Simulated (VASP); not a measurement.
Crystal: SnP5.

```
Sn P
1.0
     0.00000    3.79015    3.79015
     3.79015    0.00000    3.79015
     3.79015    3.79015    0.00000
Sn P
1 5
Direct
  0.00000 0.00000 0.00000
  0.82763 0.39079 0.39079
  0.75000 0.75000 0.75000
  0.39079 0.39079 0.82763
  0.39079 0.82763 0.39079
  0.39079 0.39079 0.39079
```

The cell was generated, and may not be a known phase.

* Program: VASP 6.6.1
* Task: relaxation of cell and atoms
* Functional: PBE
* Potentials or basis: VASP PAW PBE potentials, release 64 (Sn_d, P)
* Cutoff: 500 eV
* k mesh: 8 × 8 × 8
* Occupations: gaussian, width 0.1 eV
* Spin: no spin polarisation

At the start: pressure 0.6 GPa; volume 18.15 Å³/atom.

Task: Where does the relaxation end?

Result: Over 8 steps the energy falls by 20.1 meV/atom and the volume is 19.86 Å³/atom (+9.4 %); space group F-43m (No. 216, to 0.1 Å) before and after.

Step by step:
| step | energy change (eV) | largest force (eV/Å) | pressure (GPa) | volume (Å³) |
| --- | --- | --- | --- | --- |
| 1 | 0.0000 | 0.5426 | 0.60 | 108.89 |
| 2 | -0.0499 | 0.2679 | 1.39 | 109.96 |
| 3 | -0.0724 | 0.1481 | 2.52 | 111.15 |
| 4 | -0.0995 | 0.0846 | 1.55 | 113.70 |
| 5 | -0.1166 | 0.0993 | -0.74 | 121.58 |
| 6 | -0.1205 | 0.0451 | -0.16 | 119.29 |
| 7 | -0.1205 | 0.0401 | -0.10 | 119.07 |
| 8 | -0.1207 | 0.0067 | -0.01 | 119.18 |

Final structure:
```
CELL_PARAMETERS angstrom
0.00000 3.90595 3.90595
3.90595 0.00000 3.90595
3.90595 3.90595 0.00000
ATOMIC_POSITIONS crystal
Sn 0.00000 0.00000 0.00000
P 0.80713 0.39762 0.39762
P 0.75000 0.75000 0.75000
P 0.39762 0.39762 0.80713
P 0.39762 0.80713 0.39762
P 0.39762 0.39762 0.39762
```

Caveat: an odd number of electrons without spin polarisation forces a metal; a magnetic or distorted state may lie lower.

Time and hardware: the PBE cell relaxation behind this (6 atoms in its input) needed 10 min of wall time on one MPI rank of virtual AMD Turin. Command: `mpirun -np 1 vasp_std > vasp.out`. The host was shared with other jobs, which can slow a run.
